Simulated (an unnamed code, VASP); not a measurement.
Given: the input of a run of VASP 6.6.1 on Rh6N.

The input INCAR:

```
SYSTEM = Rh6N
ALGO = Normal ; DIPOL = 0.5 0.5 0.467
EDIFF = 1E-6 ; ENCUT = 520
GGA = PE ; GGA_COMPAT = .FALSE.
IDIPOL = 3 ; ISIF = 2
ISMEAR = -1 ; LASPH = .TRUE.
LCHARG = .FALSE. ; LDIPOL = .TRUE.
LREAL = .FALSE. ; LWAVE = .FALSE.
NBANDS = 120 ; NELM = 120
NELMDL = -8 ; PREC = Accurate
SIGMA = 0.05
```

Contents of KPOINTS:

```
k-points
0
G
  6 6 1
  0 0 0
```

File POSCAR:

```
Rh6N
1.0
    5.3783955991      0.0000000000      0.0000000000
   -2.6891977995      4.6578272204      0.0000000000
    0.0000000000      0.0000000000     23.4914416175
Rh N
12 2
Direct
    0.3333333333      0.1666666667      0.3405495555
    0.3333333333      0.6666666667      0.3405495555
    0.8333333333      0.1666666667      0.3405495555
    0.8333333333      0.6666666667      0.3405495555
    0.6666666667      0.3333333333      0.4340185236
    0.6666666667      0.8333333333      0.4340185236
    0.1666666667      0.3333333333      0.4340185236
    0.1666666667      0.8333333333      0.4340185236
    0.0000000000      0.5000000000      0.5274874918
    0.0000000000      0.0000000000      0.5274874918
    0.5000000000      0.5000000000      0.5274874918
    0.5000000000      0.0000000000      0.5274874918
    0.8333333333      0.1666666667      0.6390174712
    0.8333333333      0.1666666667      0.6858430351
```

Potentials or basis: VASP PAW PBE potentials, release 64 (Rh_sv_GW, N).

Launch:

```console
$ cat potpaw_PBE.64/Rh_sv_GW/POTCAR potpaw_PBE.64/N/POTCAR > POTCAR
$ mpirun -np 1 vasp_std > vasp.out
```

Translate it to the unnamed code. Potentials there: unnamed-code PAW.

As run (the cutoff follows the program's own potentials):

The input input.yaml:

```yaml
crystal:
  lattice:
    - [5.3783955991, 0.0, 0.0]
    - [-2.6891977995, 4.6578272204, 0.0]
    - [0.0, 0.0, 23.4914416175]
  atoms:
    - { symbol: Rh, position: [0.3333333333, 0.1666666667, 0.3405495555] }
    - { symbol: Rh, position: [0.3333333333, 0.6666666667, 0.3405495555] }
    - { symbol: Rh, position: [0.8333333333, 0.1666666667, 0.3405495555] }
    - { symbol: Rh, position: [0.8333333333, 0.6666666667, 0.3405495555] }
    - { symbol: Rh, position: [0.6666666667, 0.3333333333, 0.4340185236] }
    - { symbol: Rh, position: [0.6666666667, 0.8333333333, 0.4340185236] }
    - { symbol: Rh, position: [0.1666666667, 0.3333333333, 0.4340185236] }
    - { symbol: Rh, position: [0.1666666667, 0.8333333333, 0.4340185236] }
    - { symbol: Rh, position: [0.0, 0.5, 0.5274874918] }
    - { symbol: Rh, position: [0.0, 0.0, 0.5274874918] }
    - { symbol: Rh, position: [0.5, 0.5, 0.5274874918] }
    - { symbol: Rh, position: [0.5, 0.0, 0.5274874918] }
    - { symbol: "N", position: [0.8333333333, 0.1666666667, 0.6390174712] }
    - { symbol: "N", position: [0.8333333333, 0.1666666667, 0.6858430351] }
hamiltonian:
  xc: pbe
  pseudopotentials: { kind: paw }
kpoints:
  mp_grid: { grid: [6, 6, 1] }
scf:
  occupations: { method: fermi_dirac, width: 0.05 }
output:
  forces: true
  eigenvalues: true
efield:
  axis: 3
  dipole_correction: true
  ramp_width: 0.04
```

Potentials or basis: unnamed-code PAW.

Launch:

```bash
$ dft run input.yaml --threads 4 --pin off --max-ram 11264MiB --backend cpu --events-out ev --progress --plain --runs-dir out
```

Both were run:

|  | VASP | unnamed code | unnamed code less VASP |
| --- | --- | --- | --- |
| gap on the k mesh at the Fermi level (eV) | none | none | - |
| rms of the force components (eV/Å) | 0.545 | 0.201 | -0.3430 |

Atom by atom the forces differ by 0.390 eV/Å (rms over components). A gap of «none» marks a metal or a gap that the smearing closes. One of these differences is far larger than is usual between the two programs; its cause wasn't traced.

Noted on VASP's run: the standard files for N, O and F lose accuracy on very short bonds.

Run times:

|  | VASP | unnamed code |
| --- | --- | --- |
| wall time | not given | 11 s |
| run on | 1 core | 4 threads |
| processor | AMD EPYC 7R13 (Zen 3) | Arm Neoverse V2 |
| launch command | `mpirun -np 1 vasp_std > vasp.out` | `dft run input.yaml --threads 4 --pin off --max-ram 11264MiB --backend cpu --events-out ev --progress --plain --runs-dir out` |

Each run was timed once on a host shared with other jobs, which can slow it. A run may also have computed things that aren't shown. The unnamed code was a development build.
